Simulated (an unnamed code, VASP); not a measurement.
# In2O3 in VASP and in the unnamed code

```
In O
1.0
     2.78684    1.60898    4.90974
    -2.78684    1.60898    4.90974
     0.00000   -3.21796    4.90974
In O
4 6
Direct
  0.35745 0.35745 0.35745
  0.14255 0.14255 0.14255
  0.64255 0.64255 0.64255
  0.85745 0.85745 0.85745
  0.54674 0.95326 0.25000
  0.25000 0.54674 0.95326
  0.95326 0.25000 0.54674
  0.45326 0.04674 0.75000
  0.75000 0.45326 0.04674
  0.04674 0.75000 0.45326
```

Alike in both runs: functional PBE; k mesh 6 × 6 × 6; occupations gaussian, width 0.1 eV; no spin polarisation.

The unnamed code relaxed the structure, and its values are those at the end. VASP's run is a single point on that final structure, the one shown.

```csv
,VASP,unnamed code
version,VASP 6.6.1,unnamed code
potentials or method,"VASP PAW PBE potentials, release 64 (In_d, O)","scalar-relativistic, plane waves, PAW"
plane-wave cutoff (eV),520,420
valence electrons in the cell,88,88
```

The unnamed code gave:

* gap on the k mesh at the Fermi level (eV): 0.98
* least direct gap on the mesh (eV): 1.06
* pressure (GPa): 0.3
* rms of the force components (eV/Å): 0.015

Task: Which values does VASP return?

Result: gap on the k mesh at the Fermi level (eV): 0.97; least direct gap on the mesh (eV): 1.05; pressure (GPa): 0.7; rms of the force components (eV/Å): 0.022.

The functional is the same, so the differences come from potentials, cutoffs and numerics.

Time and hardware:

|  | VASP | unnamed code |
| --- | --- | --- |
| wall time | not given | 34 s |
| run on | 1 core | 1 thread |
| processor | Intel Xeon 6975P-C (Granite Rapids) | Intel Xeon 6975P-C (Granite Rapids) |
| launch command | `mpirun -np 1 vasp_std > vasp.out` | `dft run input.yaml --threads 1 --pin off --max-ram 2560MiB --backend cpu --events-out ev --progress --plain --runs-dir out` |

Each run was timed once on a host shared with other jobs, which can slow it. The unnamed code's time covers its whole relaxation, of 5 steps. The unnamed code was a development build. These times show the scale of the cost.
